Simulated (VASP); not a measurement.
Runs of VASP 6.6.1 on Sr2C. The structure is that of space group Fm-3m (No. 225), or close to it. The cells are those of the table. 

```csv
level,cell,cutoff (eV),gap on the mesh (eV),pressure (GPa)
PBE,"a = 4.633 Å, angles 60.0°, 3 atoms",600,none,3.9
r2SCAN,"a = 4.752 Å, angles 60.0°, 3 atoms",660,0.06,0.2
PBE,"a = 4.752, b = 4.752, c = 4.716 Å, angles 60.2, 60.2, 60.5°, 3 atoms",600,none,(b)
r2SCAN,"a = 4.752, b = 4.752, c = 4.716 Å, angles 60.2, 60.2, 60.5°, 3 atoms",660,0.05,0.2
r2SCAN,"a = 4.633 Å, angles 60.0°, 3 atoms",660,0.01,(a)
```

Alike in all rows: task single point; potentials or basis VASP PAW PBE potentials, release 64 (C, Sr_sv); no spin polarisation; k mesh 6 × 6 × 6; smearing fermi-dirac 0.02 eV.

Problem. Fill in the values left out.

Solution. (a) 3.6; (b) 0.5.

Caveats: the structure was generated, so it needn't be the stable form of Sr2C; the PAW data sets were made with another functional, which shifts forces and pressure a little (at least some runs); the cell stands under pressure (at least some runs); the smearing spreads over this small gap (at least some runs).

A k mesh can miss the band edges, and the runs leave out spin-orbit coupling on Sr.

A gap of «none» marks levels without a gap at the run's occupations.

Wall time of the runs with 3 atoms in the input: PBE single point (2 runs), 18 to 84 s each; r2SCAN single point (3 runs), 2.1 to 6.3 min each. They ran on one MPI rank of Intel Xeon (Emerald Rapids) or Intel Xeon 8481C. Launch command: `mpirun -np 1 vasp_std > vasp.out`. The times give a sense of scale, and aren't a controlled comparison. The hosts were shared, so the times are rough.
